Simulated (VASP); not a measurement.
# SnSe (Pnma) in VASP: notebook, part 2 of 2

VASP 6.6.1. Earlier steps stand in the parts before.

## (3) Single point, PBEsol

This run uses another cell than the first one, of 26.68 Å³/atom.

INCAR reads:

```
SYSTEM = SnSe
ALGO = Normal
EDIFF = 1E-6
ENCUT = 500
GGA = PS
GGA_COMPAT = .FALSE.
ISIF = 2
ISMEAR = 0
LASPH = .TRUE.
LCHARG = .FALSE.
LREAL = .FALSE.
LWAVE = .FALSE.
NBANDS = 50
NELM = 120
PREC = Accurate
SIGMA = 0.01
```

KPOINTS reads:

```
k-points
0
G
  2 6 6
  0 0 0
```

POSCAR reads:

```
SnSe
1.0
   11.4200000000      0.0000000000      0.0000000000
    0.0000000000      4.1900000000      0.0000000000
    0.0000000000      0.0000000000      4.4600000000
Sn Se
4 4
Direct
    0.1230000000      0.2500000000      0.0910000000
    0.3770000000      0.7500000000      0.5910000000
    0.6230000000      0.2500000000      0.4090000000
    0.8770000000      0.7500000000      0.9090000000
    0.3570000000      0.2500000000      0.0160000000
    0.1430000000      0.7500000000      0.5160000000
    0.6430000000      0.7500000000      0.9840000000
    0.8570000000      0.2500000000      0.4840000000
```

Potentials or basis: VASP PAW PBE potentials, release 64 (Sn_d, Se).

On the command line:

```console
cat potpaw_PBE.64/Sn_d/POTCAR potpaw_PBE.64/Se/POTCAR > POTCAR
mpirun -np 1 vasp_std > vasp.out
```

OUTCAR:

```text
SYSTEM = SnSe
   EDIFF = 1E-6
   ENCUT = 500
   GGA = PS
   ISIF = 2
   ISMEAR = 0
   LASPH = .TRUE.
   LREAL = .FALSE.
   NELM = 120
   PREC = Accurate

 ion  position               nearest neighbor table
   1  0.123  0.250  0.091-   5 2.69   6 2.83   6 2.83   4 3.60   4 3.60
   2  0.377  0.750  0.591-   6 2.69   5 2.83   5 2.83   3 3.60   3 3.60
   3  0.623  0.250  0.409-   8 2.69   7 2.83   7 2.83   2 3.60   2 3.60
   4  0.877  0.750  0.909-   7 2.69   8 2.83   8 2.83   1 3.60   1 3.60
   5  0.357  0.250  0.016-   1 2.69   2 2.83   2 2.83
   6  0.143  0.750  0.516-   2 2.69   1 2.83   1 2.83
   7  0.643  0.750  0.984-   4 2.69   3 2.83   3 2.83
   8  0.857  0.250  0.484-   3 2.69   4 2.83   4 2.83

  LATTYP: Found a simple orthorhombic cell.
 ALAT       =     4.1900000000
 B/A-ratio  =     1.0644391408
 C/A-ratio  =     2.7255369928

  Lattice vectors:

 A1 = (   0.0000000000,   4.1900000000,   0.0000000000)
 A2 = (   0.0000000000,   0.0000000000,   4.4600000000)
 A3 = (  11.4200000000,   0.0000000000,   0.0000000000)

Analysis of symmetry for initial positions (statically):
=====================================================================
 Subroutine PRICEL returns:
 Original cell was already a primitive cell.

 Routine SETGRP: Setting up the symmetry group for a
 simple orthorhombic supercell.

 Subroutine GETGRP returns: Found  8 space group operations
 (whereof  2 operations were pure point group operations)
 out of a pool of  8 trial point group operations.

The static configuration has the point symmetry S_2 .
 The point group associated with its full space group is D_2h.

Analysis of symmetry for dynamics (positions and initial velocities):
=====================================================================
 Subroutine PRICEL returns:
 Original cell was already a primitive cell.

 Routine SETGRP: Setting up the symmetry group for a
 simple orthorhombic supercell.

 Subroutine GETGRP returns: Found  8 space group operations
 (whereof  2 operations were pure point group operations)
 out of a pool of  8 trial point group operations.

The dynamic configuration has the point symmetry S_2 .
 The point group associated with its full space group is D_2h.

 Subroutine INISYM returns: Found  8 space group operations
 (whereof  2 operations are pure point group operations),
 and found     1 'primitive' translations

----------------------------------------------------------------------------------------

                                     Primitive cell

  volume of cell :     213.4101

  direct lattice vectors                    reciprocal lattice vectors
    11.420000000  0.000000000  0.000000000     0.087565674  0.000000000  0.000000000
     0.000000000  4.190000000  0.000000000     0.000000000  0.238663484  0.000000000
     0.000000000  0.000000000  4.460000000     0.000000000  0.000000000  0.224215247

  length of vectors
    11.420000000  4.190000000  4.460000000     0.087565674  0.238663484  0.224215247

  position of ions in fractional coordinates (direct lattice)
     0.123000000  0.250000000  0.091000000
     0.377000000  0.750000000  0.591000000
     0.623000000  0.250000000  0.409000000
     0.877000000  0.750000000  0.909000000
[... 47 lines left out ...]
  0.500000  0.166667  0.000000      2.000000
  0.000000  0.333333  0.000000      2.000000
  0.500000  0.333333  0.000000      2.000000
[... 16 lines left out ...]
  0.000000  0.500000  0.333333      2.000000
  0.500000  0.500000  0.333333      2.000000
 [... further k-points ...]
   k-points           NKPTS =     32   k-points in BZ     NKDIM =     32   number of bands    NBANDS=     50
   number of dos      NEDOS =    301   number of ions     NIONS =      8
   total plane-waves  NPLWV =  96768
   dimension x,y,z NGX =    84 NGY =   32 NGZ =   36
   dimension x,y,z NGXF=   168 NGYF=   64 NGZF=   72
   ions per type =               4   4
   NGX,Y,Z   is equivalent  to a cutoff of  12.23, 12.70, 13.42 a.u.
   NGXF,Y,Z  is equivalent  to a cutoff of  24.46, 25.39, 26.84 a.u.
 SYSTEM =  SnSe
   PREC   = accura    normal or accurate (medium, high low for compatibility)
   ISTART =      0    job   : 0-new  1-cont  2-samecut
   ICHARG =      2    charge: 1-file 2-atom 10-const
   ISPIN  =      1    spin polarized calculation?
   LNONCOLLINEAR =      F non collinear calculations
   LSORBIT =      F    spin-orbit coupling
   LASPH  =      T    aspherical Exc in radial PAW
   ENCUT  =  500.0 eV  36.75 Ry    6.06 a.u.  20.82  7.64  8.13*2*pi/ulx,y,z
   NELM   =    120;   NELMIN=  2; NELMDL= -5     # of ELM steps
   EDIFF  = 0.1E-05   stopping-criterion for ELM
   LREAL  =      F    real-space projection
   EDIFFG = 0.1E-04   stopping-criterion for IOM
   NSW    =      0    number of steps for IOM
   IBRION =     -1    ionic relax: 0-MD 1-quasi-New 2-CG
   NFREE  =      0    steps in history (QN), initial steepest desc. (CG)
   ISIF   =      2    stress and relaxation
   ISYM   =      2    0-nonsym 1-usesym 2-fastsym
   POTIM  = 0.5000    time-step for ionic-motion
   TEBEG  =    0.0;   TEEND  =   0.0 temperature during run
   PSTRESS=    0.0 pullay stress
   NELECT =      80.0000    total number of electrons
   NUPDOWN=      -1.0000    fix difference up-down
   EMIN   =  10.00;   EMAX   =-10.00  energy-range for DOS
   EFERMI =   0.00;   METHOD = LEGACY
   ISMEAR =     0;   SIGMA  =   0.01  broadening in eV -4-tet -1-fermi 0-gaus
   EFERMI_NEDOS =   21; number of points for ismear=-14 and -15
   IALGO  =     38    algorithm
   IMIX   =      4    mixing-type and parameters
     AMIX     =   0.40;   BMIX     =  1.00
     AMIX_MAG =   1.60;   BMIX_MAG =  1.00
  volume/ion in A,a.u.               =      26.68       180.02
  Fermi-wavevector in a.u.,A,eV,Ry     =   1.180411  2.230653 18.957944  1.393370
  Thomas-Fermi vector in A             =   2.316704
   LORBIT       =      0    0 simple, 1 ext, 2 COOP (PROOUT), +10 PAW based schemes
   GGA     = PS    functional components
   LHFCALC =     F    Hartree Fock is set to
   AEXX    =    0.0000 exact exchange contribution
   IVDW    =     0    specifies the selected vdW correction
   LEPSILON=     F    determine dielectric tensor
   LRPA    =     F    only Hartree local field effects (RPA)
 non-spin polarized calculation
 Gauss-broadening in eV      SIGMA  =   0.01
  energy-cutoff  :      500.00
  volume of cell :      213.41
 maximum number of plane-waves:      5452
 NGX is ok and might be reduce to    84

 number of electron      79.9999987 magnetization

 Free energy of the ion-electron system (eV)
  ---------------------------------------------------
  ext. energy  EPLUGINS =         0.00000000
  ---------------------------------------------------
  free energy    TOTEN  =       -35.83867481 eV

  energy without entropy =      -35.83867481  energy(sigma->0) =      -35.83867481

 E-fermi :   5.4267     XC(G=0):  -9.8763

 val. band max:        5.3396365988   @ k =   0.0000   0.0000   0.3333
 cond. band min:       5.8173898044   @ k =   0.0000   0.3333   0.0000
 fundamental gap:      0.4777532055
 Fermi energy:         5.4266830413

 k-point     1 :       0.0000    0.0000    0.0000
  band No.  band energies     occupation
      1     -15.9122      2.00000
      2     -15.9006      2.00000
      3     -15.8976      2.00000
      4     -15.8975      2.00000
      5     -15.8944      2.00000
      6     -15.8923      2.00000
[... 1261 lines left out ...]
     49      10.8063      0.00000
     50      10.8063      0.00000

 [... further k-points ...]

------------------------ aborting loop because EDIFF is reached ----------------------------------------

  FORCE on cell =-STRESS in cart. coord.  units (eV):
  Direction    XX          YY          ZZ          XY          YZ          ZX
  --------------------------------------------------------------------------------------
  -------------------------------------------------------------------------------------
  Total        1.8594031     -1.6684612     -1.9874242      0.0000000      0.0000000      0.0000000
  in kB       13.9594766    -12.5259798    -14.9205959      0.0000000      0.0000000      0.0000000
  external PRESSURE =      -4.4956997 kB  Pullay stress =       0.0000000 kB

 VOLUME and BASIS-vectors are now :
 -----------------------------------------------------------------------------
  energy-cutoff  :      500.00
  volume of cell :      213.41
      direct lattice vectors                 reciprocal lattice vectors
    11.420000000  0.000000000  0.000000000     0.087565674  0.000000000  0.000000000
     0.000000000  4.190000000  0.000000000     0.000000000  0.238663484  0.000000000
     0.000000000  0.000000000  4.460000000     0.000000000  0.000000000  0.224215247

 POSITION                                       TOTAL-FORCE (eV/Angst)
 -----------------------------------------------------------------------------------
      1.40466      1.04750      0.40586        -0.227590      0.000000      0.057012
      4.30534      3.14250      2.63586         0.227590      0.000000      0.057012
      7.11466      1.04750      1.82414        -0.227590     -0.000000     -0.057012
     10.01534      3.14250      4.05414         0.227590     -0.000000     -0.057012
      4.07694      1.04750      0.07136         0.197300      0.000000     -0.065353
      1.63306      3.14250      2.30136        -0.197300     -0.000000     -0.065353
      7.34306      3.14250      4.38864        -0.197300     -0.000000      0.065353
      9.78694      1.04750      2.15864         0.197300     -0.000000      0.065353
 -----------------------------------------------------------------------------------
    total drift:                                0.000000      0.000000     -0.000000

  FREE ENERGIE OF THE ION-ELECTRON SYSTEM (eV)
  ---------------------------------------------------
  free  energy   TOTEN  =       -35.8386748105 eV

  energy  without entropy=      -35.8386748105  energy(sigma->0) =      -35.83867481
```

Wall time 7.6 min (1 thread of Oxide Virtual Turin-like, shared host); peak memory 0.4 GiB.

What came out:

| Quantity | Value |
| --- | --- |
| Free energy | -35.8387 eV |
| Pressure | -0.4 GPa |
| Largest force | 0.235 eV/Å |
| Band gap on the k mesh | 0.48 eV (least direct gap 0.66 eV) |

Forces on the atoms (eV/Å):
```
Sn  -0.228  0.000  0.057
Sn   0.228  0.000  0.057
Sn  -0.228  0.000 -0.057
Sn   0.228  0.000 -0.057
Se   0.197  0.000 -0.065
Se  -0.197  0.000 -0.065
Se  -0.197  0.000  0.065
Se   0.197  0.000  0.065
```

Caveat: semilocal functionals underestimate gaps, and a narrow one can read as zero; the PAW data sets were made with another functional, which shifts forces and pressure a little; spin-orbit coupling is left out, which moves the levels of the heavy elements.

## (4) Comparison with measurements

Step 2. Measured gap of SnSe: 0.89 eV (indirect; 300 K; “Linear dichroism of the optical properties of SnS and SnSe van der Waals crystals”, 2024, arxiv:2409.17412). This calculation gives 0.41 eV (-0.48 eV). 2 values of this kind are on record (0.89 to 0.99 eV); this one was drawn at random. Spin-orbit coupling on Se, Sn is left out. The value is that of PBEsol on a finite k mesh, which can miss the band edges, without temperature or zero-point motion. Semilocal functionals fall short of measured gaps as a rule.

Step 3. Against the measured gap of SnSe, 0.99 eV (indirect; 20 K; “Linear dichroism of the optical properties of SnS and SnSe van der Waals crystals”, 2024, arxiv:2409.17412), the calculated 0.48 eV is off by -0.51 eV. 2 values of this kind are on record (0.89 to 0.99 eV); this one was drawn at random. Spin-orbit coupling on Se, Sn is left out. The value is that of PBEsol on a finite k mesh, which can miss the band edges, without temperature or zero-point motion. Semilocal functionals fall short of measured gaps as a rule.
